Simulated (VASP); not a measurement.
Runs of VASP 6.6.1 on LiF. The structure is that of space group Fm-3m (No. 225), or close to it. The cells are those of the table. 

```csv
task,cell,cutoff (eV),gap on the mesh (eV),pressure (GPa)
relaxation of cell and atoms,"relaxed to 7 GPa from a = 2.821 Å, angles 60.0°, 2 atoms",600,11.44,7.0
relaxation of cell and atoms,"relaxed to 10 GPa from a = 2.821 Å, angles 60.0°, 2 atoms",600,(b),10.0
relaxation of cell and atoms,"relaxed to 4 GPa from a = 2.821 Å, angles 60.0°, 2 atoms",600,11.14,4.0
single point,"a = 2.726 Å, angles 60.0°, 2 atoms",520,(a),-
single point,"a = 2.690 Å, angles 60.0°, 2 atoms",520,11.98,-
```

Alike in all rows: level r2SCAN; potentials or basis VASP PAW PBE potentials, release 64 (Li_sv, F); no spin polarisation; k mesh 10 × 10 × 10; smearing gaussian 0.01 eV.

Q: Fill in the values left out.

A: (a) 11.61; (b) 11.73.

Caveats: the cutoff is under 1.25 times the usual one of these potentials, so pressure, stress and relaxed cells hold a basis-set (Pulay) error; the PAW data sets were made with another functional, which shifts forces and pressure a little; the cell is relaxed towards a set pressure, so the run minimises the enthalpy, not the energy (at least some runs).

A k mesh can miss the band edges.

Wall time of the runs with 2 atoms in the input: r2SCAN single point (2 runs), 38 to 40 s each; r2SCAN cell relaxation (3 runs), 58 to 87 s each. They ran on one MPI rank of Intel Xeon 6975P-C. Launch command: `mpirun -np 1 vasp_std > vasp.out`. This isn't a like-for-like benchmark. The hosts were shared, so the times are rough.
